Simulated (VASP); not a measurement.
# C (P4_2/m) in VASP: further runs

C is run at these levels: PBE; tasks: single point.

Everything below comes from runs of VASP 6.6.1. Logs are shortened: lines on timing, memory, paths and dates and some standing lists are left out, and cuts for length are marked.

### Step 1. The cell of the first run

It takes space group P4_2/m (No. 84, tetragonal). The conventional cell has a = 2.830 Å, b = 2.830 Å, c = 4.607 Å, α = 90.00°, β = 90.00°, γ = 90.00°. C (site symmetry -4) has 4 C at 1.56 Å within 2.1 Å. C (site symmetry m) has 5 C at 1.47 to 2.10 Å within 2.1 Å.

The cell was generated, and may not be a known phase.

### Step 2. Single point, PBE

INCAR reads:

```
ALGO = Normal ; EDIFF = 1E-6
ENCUT = 600 ; GGA = PE
GGA_COMPAT = F ; ISIF = 2
ISMEAR = 0 ; LASPH = T
LCHARG = T ; LELF = T
LREAL = F ; LVHAR = T
LWAVE = F ; NBANDS = 21
NELM = 120 ; PREC = Accurate
SIGMA = 0.1
```

KPOINTS reads:

```
k-points
0
Gamma
  6 6 4
```

POSCAR reads:

```
C
1.0
    2.8301380503      0.0000000000      0.0000000000
    0.0000000000      2.8301380503      0.0000000000
    0.0000000000      0.0000000000      4.6072539302
C
6
Direct
    0.0000000000      0.0000000000      0.2500000000
    0.0000000000      0.0000000000      0.7500000000
    0.6803183084      0.1866418905      0.5000000000
    0.3196816916      0.8133581095      0.5000000000
    0.8133581095      0.6803183084      0.0000000000
    0.1866418905      0.3196816916      0.0000000000
```

Potentials or basis: VASP PAW PBE potentials, release 64 (C).

The run is started by

```console
$ cat potpaw_PBE.64/C/POTCAR > POTCAR
$ mpirun -np 1 vasp_std > vasp.out
```

OUTCAR:

```text
EDIFF = 1E-6
   ENCUT = 600
   GGA = PE
   ISIF = 2
   ISMEAR = 0
   LASPH = T
   LREAL = F
   NELM = 120
   PREC = Accurate

 ion  position               nearest neighbor table
   1  0.000  0.000  0.250-   3 1.56   4 1.56   5 1.56   6 1.56
   2  0.000  0.000  0.750-   3 1.56   4 1.56   5 1.56   6 1.56
   3  0.680  0.187  0.500-   4 1.47   2 1.56   1 1.56   4 2.05
   4  0.320  0.813  0.500-   3 1.47   2 1.56   1 1.56   3 2.05
   5  0.813  0.680  0.000-   6 1.47   2 1.56   1 1.56   6 2.05
   6  0.187  0.320  0.000-   5 1.47   2 1.56   1 1.56   5 2.05

  LATTYP: Found a simple tetragonal cell.
 ALAT       =     2.8301380503
 C/A-ratio  =     1.6279255105

  Lattice vectors:

 A1 = (   2.8301380503,   0.0000000000,   0.0000000000)
 A2 = (   0.0000000000,   2.8301380503,   0.0000000000)
 A3 = (   0.0000000000,   0.0000000000,   4.6072539302)

Analysis of symmetry for initial positions (statically):
=====================================================================
 Subroutine PRICEL returns:
 Original cell was already a primitive cell.

 Routine SETGRP: Setting up the symmetry group for a
 simple tetragonal supercell.

 Subroutine GETGRP returns: Found  8 space group operations
 (whereof  4 operations were pure point group operations)
 out of a pool of 16 trial point group operations.

The static configuration has the point symmetry C_2h.
 The point group associated with its full space group is C_4h.

Analysis of symmetry for dynamics (positions and initial velocities):
=====================================================================
 Subroutine PRICEL returns:
 Original cell was already a primitive cell.

 Routine SETGRP: Setting up the symmetry group for a
 simple tetragonal supercell.

 Subroutine GETGRP returns: Found  8 space group operations
 (whereof  4 operations were pure point group operations)
 out of a pool of 16 trial point group operations.

The dynamic configuration has the point symmetry C_2h.
 The point group associated with its full space group is C_4h.

 Subroutine INISYM returns: Found  8 space group operations
 (whereof  4 operations are pure point group operations),
 and found     1 'primitive' translations

----------------------------------------------------------------------------------------

                                     Primitive cell

  volume of cell :      36.9026

  direct lattice vectors                    reciprocal lattice vectors
     2.830138050  0.000000000  0.000000000     0.353339654  0.000000000  0.000000000
     0.000000000  2.830138050  0.000000000     0.000000000  0.353339654  0.000000000
     0.000000000  0.000000000  4.607253930     0.000000000  0.000000000  0.217049031

  length of vectors
     2.830138050  2.830138050  4.607253930     0.353339654  0.353339654  0.217049031

  position of ions in fractional coordinates (direct lattice)
     0.000000000  0.000000000  0.250000000
     0.000000000  0.000000000  0.750000000
     0.680318308  0.186641890  0.500000000
     0.319681692  0.813358110  0.500000000
     0.813358110  0.680318308  0.000000000
     0.186641890  0.319681692  0.000000000

  ion indices of the primitive-cell ions
   primitive index   ion index
                 1           1
                 2           2
                 3           3
                 4           4
                 5           5
                 6           6

----------------------------------------------------------------------------------------

 KPOINTS: k-points

Automatic generation of k-mesh.
 Grid dimensions read from file:
 generate k-points for:    6    6    4

 Generating k-lattice:

  Cartesian coordinates                     Fractional coordinates (reciprocal lattice)
     0.058889942  0.000000000  0.000000000     0.166666667  0.000000000  0.000000000
     0.000000000  0.058889942  0.000000000     0.000000000  0.166666667  0.000000000
     0.000000000  0.000000000  0.054262258     0.000000000  0.000000000  0.250000000

  Length of vectors
     0.058889942  0.058889942  0.054262258

  Shift w.r.t. Gamma in fractional coordinates (k-lattice)
     0.000000000  0.000000000  0.000000000

 Subroutine IBZKPT returns following result:
 ===========================================

 Found     33 irreducible k-points:

 Following reciprocal coordinates:
            Coordinates               Weight
  0.000000  0.000000  0.000000      1.000000
  0.166667  0.000000  0.000000      4.000000
  0.333333  0.000000  0.000000      4.000000
  0.500000  0.000000  0.000000      2.000000
  0.166667  0.166667  0.000000      4.000000
  0.333333  0.166667  0.000000      4.000000
[... 16 lines left out ...]
  0.000000  0.000000  0.500000      1.000000
  0.166667  0.000000  0.500000      4.000000
 [... further k-points ...]
   k-points           NKPTS =     33   k-points in BZ     NKDIM =     33   number of bands    NBANDS=     21
   number of dos      NEDOS =    301   number of ions     NIONS =      6
   total plane-waves  NPLWV =  23040
   dimension x,y,z NGX =    24 NGY =   24 NGZ =   40
   dimension x,y,z NGXF=    48 NGYF=   48 NGZF=   80
   ions per type =               6
   NGX,Y,Z   is equivalent  to a cutoff of  14.10, 14.10, 14.43 a.u.
   NGXF,Y,Z  is equivalent  to a cutoff of  28.20, 28.20, 28.87 a.u.
 SYSTEM =  unknown system
   PREC   = accura    normal or accurate (medium, high low for compatibility)
   ISTART =      0    job   : 0-new  1-cont  2-samecut
   ICHARG =      2    charge: 1-file 2-atom 10-const
   ISPIN  =      1    spin polarized calculation?
   LNONCOLLINEAR =      F non collinear calculations
   LSORBIT =      F    spin-orbit coupling
   LASPH  =      T    aspherical Exc in radial PAW
   ENCUT  =  600.0 eV  44.10 Ry    6.64 a.u.   5.65  5.65  9.20*2*pi/ulx,y,z
   NELM   =    120;   NELMIN=  2; NELMDL= -5     # of ELM steps
   EDIFF  = 0.1E-05   stopping-criterion for ELM
   LREAL  =      F    real-space projection
   EDIFFG = 0.1E-04   stopping-criterion for IOM
   NSW    =      0    number of steps for IOM
   IBRION =     -1    ionic relax: 0-MD 1-quasi-New 2-CG
   NFREE  =      0    steps in history (QN), initial steepest desc. (CG)
   ISIF   =      2    stress and relaxation
   ISYM   =      2    0-nonsym 1-usesym 2-fastsym
   POTIM  = 0.5000    time-step for ionic-motion
   TEBEG  =    0.0;   TEEND  =   0.0 temperature during run
   PSTRESS=    0.0 pullay stress
   NELECT =      24.0000    total number of electrons
   NUPDOWN=      -1.0000    fix difference up-down
   EMIN   =  10.00;   EMAX   =-10.00  energy-range for DOS
   EFERMI =   0.00;   METHOD = LEGACY
   ISMEAR =     0;   SIGMA  =   0.10  broadening in eV -4-tet -1-fermi 0-gaus
   EFERMI_NEDOS =   21; number of points for ismear=-14 and -15
   IALGO  =     38    algorithm
   IMIX   =      4    mixing-type and parameters
     AMIX     =   0.40;   BMIX     =  1.00
     AMIX_MAG =   1.60;   BMIX_MAG =  1.00
  volume/ion in A,a.u.               =       6.15        41.51
  Fermi-wavevector in a.u.,A,eV,Ry     =   1.418381  2.680351 27.372249  2.011804
  Thomas-Fermi vector in A             =   2.539512
   LORBIT       =      0    0 simple, 1 ext, 2 COOP (PROOUT), +10 PAW based schemes
   GGA     = PE    functional components
   LHFCALC =     F    Hartree Fock is set to
   AEXX    =    0.0000 exact exchange contribution
   IVDW    =     0    specifies the selected vdW correction
   LEPSILON=     F    determine dielectric tensor
   LRPA    =     F    only Hartree local field effects (RPA)
 non-spin polarized calculation
 Gauss-broadening in eV      SIGMA  =   0.10
  energy-cutoff  :      600.00
  volume of cell :       36.90
 maximum number of plane-waves:      1268
 NGX is ok and might be reduce to    24

 number of electron      24.0000000 magnetization

 Free energy of the ion-electron system (eV)
  ---------------------------------------------------
  ext. energy  EPLUGINS =         0.00000000
  ---------------------------------------------------
  free energy    TOTEN  =       -47.61556389 eV

  energy without entropy =      -47.61556389  energy(sigma->0) =      -47.61556389

 E-fermi :   8.6036     XC(G=0): -12.9367

 val. band max:        8.1812623689   @ k =   0.5000   0.0000   0.0000
 cond. band min:       9.0806423002   @ k =   0.5000   0.0000   0.0000
 fundamental gap:      0.8993799314
 Fermi energy:         8.6036150393

 k-point     1 :       0.0000    0.0000    0.0000
  band No.  band energies     occupation
      1     -12.5907      2.00000
      2      -8.4410      2.00000
      3      -5.7746      2.00000
      4       1.8165      2.00000
      5       1.8972      2.00000
      6       1.8972      2.00000
[... 13 lines left out ...]
     20      20.9626      0.00000
     21      20.9626      0.00000

 k-point     2 :       0.1667    0.0000    0.0000
  band No.  band energies     occupation
      1     -12.2320      2.00000
      2      -8.1617      2.00000
      3      -5.4166      2.00000
      4      -1.7430      2.00000
      5       1.6077      2.00000
      6       2.1048      2.00000
[... 13 lines left out ...]
     20      19.9291      0.00000
     21      20.2248      0.00000

 k-point     3 :       0.3333    0.0000    0.0000
  band No.  band energies     occupation
      1     -11.2594      2.00000
      2      -7.5004      2.00000
      3      -4.8443      2.00000
      4      -4.4506      2.00000
      5      -0.1440      2.00000
      6       1.3446      2.00000
[... 13 lines left out ...]
     20      18.4158      0.00000
     21      19.0978      0.00000

 k-point     4 :       0.5000    0.0000    0.0000
  band No.  band energies     occupation
      1     -10.4566      2.00000
      2      -7.2762      2.00000
      3      -6.1351      2.00000
      4      -3.6594      2.00000
      5      -1.2163      2.00000
      6      -0.0078      2.00000
[... 13 lines left out ...]
     20      18.5007      0.00000
     21      19.0428      0.00000

 k-point     5 :       0.1667    0.1667    0.0000
  band No.  band energies     occupation
      1     -11.8735      2.00000
      2      -7.8840      2.00000
      3      -5.0615      2.00000
      4      -1.6811      2.00000
      5      -1.3071      2.00000
      6       2.8288      2.00000
[... 13 lines left out ...]
     20      18.8818      0.00000
     21      20.1036      0.00000

 k-point     6 :       0.3333    0.1667    0.0000
  band No.  band energies     occupation
      1     -10.8989      2.00000
      2      -7.2286      2.00000
      3      -4.5637      2.00000
      4      -4.1043      2.00000
      5      -1.0728      2.00000
      6       0.6850      2.00000
[... 13 lines left out ...]
     20      18.2760      0.00000
     21      19.3047      0.00000

 k-point     7 :      -0.3333    0.1667    0.0000
  band No.  band energies     occupation
      1     -10.8999      2.00000
      2      -7.2170      2.00000
      3      -4.6019      2.00000
      4      -4.1035      2.00000
      5      -0.9014      2.00000
      6       0.5061      2.00000
[... 13 lines left out ...]
     20      18.6039      0.00000
     21      19.8913      0.00000
[... 291 lines left out ...]
      1      -9.6051      2.00000
      2      -7.4094      2.00000
      3      -4.0967      2.00000
      4      -3.9473      2.00000
      5      -1.4218      2.00000
      6      -0.0932      2.00000
[... 13 lines left out ...]
     20      19.9767      0.00000
     21      20.4909      0.00000

 k-point    21 :       0.5000    0.3333    0.2500
  band No.  band energies     occupation
      1      -8.7853      2.00000
      2      -6.3697      2.00000
      3      -6.0746      2.00000
      4      -3.5527      2.00000
      5      -1.2162      2.00000
      6      -0.7275      2.00000
[... 13 lines left out ...]
     20      19.9692      0.00000
     21      20.4348      0.00000

 k-point    22 :       0.5000    0.5000    0.2500
  band No.  band energies     occupation
      1      -7.8084      2.00000
      2      -5.5819      2.00000
      3      -5.5819      2.00000
      4      -5.5440      2.00000
      5      -0.2252      2.00000
      6       0.0406      2.00000
[... 13 lines left out ...]
     20      20.2992      0.00000
     21      20.7028      0.00000

 k-point    23 :       0.0000    0.0000    0.5000
  band No.  band energies     occupation
      1     -11.2810      2.00000
      2     -11.2810      2.00000
      3      -0.9328      2.00000
      4      -0.9328      2.00000
      5       2.2338      2.00000
      6       2.2338      2.00000
[... 13 lines left out ...]
     20      19.1699      0.00000
     21      21.5428      0.00000

 k-point    24 :       0.1667    0.0000    0.5000
  band No.  band energies     occupation
      1     -10.9858      2.00000
      2     -10.8818      2.00000
      3      -1.7561      2.00000
      4      -0.8329      2.00000
      5      -0.0631      2.00000
      6       0.8740      2.00000
[... 13 lines left out ...]
     20      18.3774      0.00000
     21      20.9555      0.00000

 [... further k-points ...]

------------------------ aborting loop because EDIFF is reached ----------------------------------------

  FORCE on cell =-STRESS in cart. coord.  units (eV):
  Direction    XX          YY          ZZ          XY          YZ          ZX
  --------------------------------------------------------------------------------------
  -------------------------------------------------------------------------------------
  Total       -0.0089222     -0.0089222      0.0201366     -0.0000011      0.0000000      0.0000000
  in kB       -0.3873703     -0.3873703      0.8742565     -0.0000475      0.0000000      0.0000000
  external PRESSURE =       0.0331719 kB  Pullay stress =       0.0000000 kB

 VOLUME and BASIS-vectors are now :
 -----------------------------------------------------------------------------
  energy-cutoff  :      600.00
  volume of cell :       36.90
      direct lattice vectors                 reciprocal lattice vectors
     2.830138050  0.000000000  0.000000000     0.353339654  0.000000000  0.000000000
     0.000000000  2.830138050  0.000000000     0.000000000  0.353339654  0.000000000
     0.000000000  0.000000000  4.607253930     0.000000000  0.000000000  0.217049031

 POSITION                                       TOTAL-FORCE (eV/Angst)
 -----------------------------------------------------------------------------------
      0.00000      0.00000      1.15181         0.000000      0.000000      0.000000
      0.00000      0.00000      3.45544         0.000000      0.000000      0.000000
      1.92539      0.52822      2.30363         0.017356      0.035431      0.000000
      0.90474      2.30192      2.30363        -0.017356     -0.035431     -0.000000
      2.30192      1.92539      0.00000        -0.035431      0.017356     -0.000000
      0.52822      0.90474      0.00000         0.035431     -0.017356     -0.000000
 -----------------------------------------------------------------------------------
    total drift:                                0.000000      0.000000     -0.000000

  FREE ENERGIE OF THE ION-ELECTRON SYSTEM (eV)
  ---------------------------------------------------
  free  energy   TOTEN  =       -47.6155638856 eV

  energy  without entropy=      -47.6155638856  energy(sigma->0) =      -47.61556389
```

It took 23 s on 1 thread of Intel Xeon 8481C, shared host; peak memory 0.16 GiB.

What came out:

* Free energy: -47.6156 eV
* Pressure: 0.0 GPa
* Largest force: 0.039 eV/Å
* Band gap on the k mesh: 0.90 eV

Forces in eV/Å, atoms in the order of the input:
```
C    0.000  0.000  0.000
C    0.000  0.000  0.000
C    0.017  0.035  0.000
C   -0.017 -0.035  0.000
C   -0.035  0.017  0.000
C    0.035 -0.017  0.000
```

Levels at points of the mesh, in eV from the valence-band top:
```csv
k point,band 9,band 10,band 11,band 12,band 13,band 14,band 15,band 16
"(0.00, 0.00, 0.00)",-3.16,-2.58,-2.51,-2.51,1.90,1.90,6.82,8.31
"(0.50, 0.00, 0.00)",-2.49,-2.07,-1.04,0.00,0.90,4.23,7.19,8.03
"(0.50, 0.50, 0.00)",-5.70,-5.70,-5.27,-2.45,4.48,6.44,6.44,10.09
"(0.00, 0.00, 0.50)",-3.68,-3.68,-3.04,-3.04,3.30,3.30,8.46,8.46
"(0.50, 0.00, 0.50)",-3.73,-3.43,-2.13,-0.23,0.91,4.18,5.41,6.66
"(0.50, 0.50, 0.50)",-5.38,-5.38,-2.41,-2.41,3.81,3.81,6.84,6.84
```

### Step 3. Single point, PBE

This run uses another cell than the first one, of 4.75 Å³/atom.

INCAR reads:

```
SYSTEM = C
PREC = Accurate
ENCUT = 600
EDIFF = 1E-6
ISMEAR = 0
SIGMA = 0.1
LREAL = .False.
LASPH = .True.
NELM = 120
ALGO = Normal
ISIF = 2
LWAVE = .False.
LCHARG = .False.
GGA = PE
NBANDS = 21
GGA_COMPAT = .False.
```

KPOINTS reads:

```
regular mesh
0
Gamma
  6 6 4
  0 0 0
```

POSCAR reads:

```
C
1.0
    2.6115715900      0.0000000000      0.0000000000
    0.0000000000      2.6115715900      0.0000000000
    0.0000000000      0.0000000000      4.1789653900
C
6
Direct
    0.0000000000      0.0000000000      0.2500000000
    0.0000000000      0.0000000000      0.7500000000
    0.6566823100      0.2368163300      0.5000000000
    0.3433176900      0.7631836700      0.5000000000
    0.7631836700      0.6566823100      0.0000000000
    0.2368163300      0.3433176900      0.0000000000
```

Potentials or basis: VASP PAW PBE potentials, release 64 (C).

The run is started by

```console
$ cat potpaw_PBE.64/C/POTCAR > POTCAR
$ mpirun -np 1 vasp_std > vasp.out
```

Run time: 15 s. Hardware: 1 thread of Intel Xeon 8481C, shared host; peak memory 0.15 GiB.

The run converged. Its results:

```yaml
Free_energy: -45.2858 eV
Pressure: 93.6 GPa
Largest_force: 2.157 eV/Å
Band_gap_on_the_k_mesh: 3.84 eV (least direct gap 4.16 eV)
```

Forces on the atoms (eV/Å):
```
C    0.000  0.000  0.000
C    0.000  0.000  0.000
C    1.708 -1.316  0.000
C   -1.708  1.316  0.000
C    1.316  1.708  0.000
C   -1.316 -1.708  0.000
```

Stress tensor (GPa, compression positive):
```
 57.92   0.00   0.00
  0.00  57.92   0.00
  0.00   0.00 165.00
```

Levels at points of the mesh, in eV from the valence-band top:
```tsv
k point	band 10	band 11	band 12	band 13	band 14	band 15
(0.00, 0.00, 0.00)	-2.57	-2.20	-2.20	4.66	4.66	6.85
(0.50, 0.00, 0.00)	-1.36	-0.32	0.00	4.16	4.83	7.96
(0.50, 0.50, 0.00)	-6.71	-6.71	-3.83	5.00	10.28	10.28
(0.00, 0.00, 0.50)	-4.25	-3.59	-3.59	6.84	6.84	9.65
(0.50, 0.00, 0.50)	-3.59	-3.54	-1.59	3.84	4.74	5.86
(0.50, 0.50, 0.50)	-3.89	-1.90	-1.90	5.01	5.01	5.73
```

Caveat: the stress differs along the axes, from 58 to 165 GPa; forces of over 1 eV/Å act on the atoms, so gaps and moduli don't describe the material at rest.
